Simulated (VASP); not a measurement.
A run of VASP 6.6.1:

Contents of INCAR:

```
ALGO = Normal ; EDIFF = 1E-6
ENCUT = 500 ; GGA = PE
GGA_COMPAT = F ; ISIF = 2
ISMEAR = 0 ; LASPH = T
LCHARG = F ; LREAL = F
LWAVE = F ; NBANDS = 14
NELM = 120 ; PREC = Accurate
SIGMA = 0.1
```

KPOINTS

```
k-points
0
Gamma
  6 6 6
```

File POSCAR:

```
SrB
1.0
    0.0000000000      2.9812167278      2.9812167278
    2.9812167278      0.0000000000      2.9812167278
    2.9812167278      2.9812167278      0.0000000000
Sr B
1 1
Direct
    0.5000000000      0.5000000000      0.5000000000
    0.0000000000      0.0000000000      0.0000000000
```

Potentials or basis: VASP PAW PBE potentials, release 64 (Sr_sv, B).

Command:

```bash
$ cat potpaw_PBE.64/Sr_sv/POTCAR potpaw_PBE.64/B/POTCAR > POTCAR
$ mpirun -np 1 vasp_std > vasp.out
```

Hardware: 1 thread of Intel(R) Xeon(R) Platinum 8375C CPU @ 2.90GHz (Ice Lake), on a shared host.

Problem. Estimate the wall time of this run.

Solution. Run time: 10 s on 1 thread of Intel(R) Xeon(R) Platinum 8375C CPU @ 2.90GHz (Ice Lake), on a shared host, peak memory 0.17 GiB. Counts: scf iterations 12, k points 16.
